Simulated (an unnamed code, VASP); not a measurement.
SbBr: VASP beside the unnamed code

File INCAR:

```
SYSTEM = SbBr
PREC = Accurate
ENCUT = 600
EDIFF = 1E-6
ISMEAR = 0
SIGMA = 0.1
LREAL = .FALSE.
LASPH = .TRUE.
NELM = 60
ALGO = Normal
ISIF = 3
LWAVE = .FALSE.
LCHARG = .FALSE.
GGA = PE
IBRION = 2
NSW = 100
EDIFFG = -0.01
```

KPOINTS

```
regular mesh
0
G
  16 16 12
  0 0 0
```

POSCAR

```
SbBr
1.0
    3.5812075497      0.0000000000      0.0000000000
    0.0000000000      3.5812075497      0.0000000000
    0.0000000000      0.0000000000      4.6939398955
Sb Br
1 1
Direct
    0.5000000000      0.5000000000      0.5000000000
    0.0000000000      0.0000000000      0.0000000000
```

Input for the unnamed code:

```yaml
crystal:
  lattice:
    - [3.5812075497, 0.0, 0.0]
    - [0.0, 3.5812075497, 0.0]
    - [0.0, 0.0, 4.6939398955]
  atoms:
    - { symbol: Sb, position: [0.5, 0.5, 0.5] }
    - { symbol: Br, position: [0.0, 0.0, 0.0] }
basis:
  ecutwfc: 420
kpoints:
  mp_grid: { grid: [16, 16, 12] }
hamiltonian:
  xc: pbe
scf:
  occupations: { method: gaussian, width: 0.1 }
output:
  forces: true
  stress: true
  eigenvalues: true
relax:
  adjacent_minimum: "off"
  f_tol: 0.01
  max_steps: 80
  cell: { stress_tol: 0.05 }
```

Alike in both runs: task relaxation of cell and atoms; functional PBE; k mesh 16 × 16 × 12; occupations gaussian, width 0.1 eV; no spin polarisation.

|  | VASP | unnamed code |
| --- | --- | --- |
| version | VASP 6.6.1 | unnamed code |
| potentials or method | VASP PAW PBE potentials, release 64 (Sb, Br) | scalar-relativistic, plane waves, PAW |
| plane-wave cutoff (eV) | 600 | 420 |
| valence electrons in the cell | 12 | 22 |

|  | VASP | unnamed code | unnamed code less VASP |
| --- | --- | --- | --- |
| gap on the k mesh at the Fermi level, each at its own relaxed structure (eV) | none | none | - |
| relaxed volume (Å³/atom) | 26.80 | 26.88 | +0.081 |
| relaxed length of the cell vector where the two differ most in proportion (Å) | 4.780 | 4.787 | +0.0071 |

A gap of «none» marks a metal or a gap that the smearing closes. VASP's potentials hold 12 valence electrons a cell and the unnamed code's 22, so a difference there can come from the potentials and not from the codes.

Neither program's run includes spin-orbit coupling.

How long it took:

- unnamed code: 74 s of wall time on 1 thread of an Intel Xeon Platinum 8488C (Sapphire Rapids), started by `dft run input.yaml --threads 1 --pin off --max-ram 2560MiB --backend cpu --events-out ev --progress --plain --runs-dir out`.

Each time is that of a single run on a shared host, so it is rough. The unnamed code's time covers its whole relaxation, of 6 steps. The unnamed code was a development build.
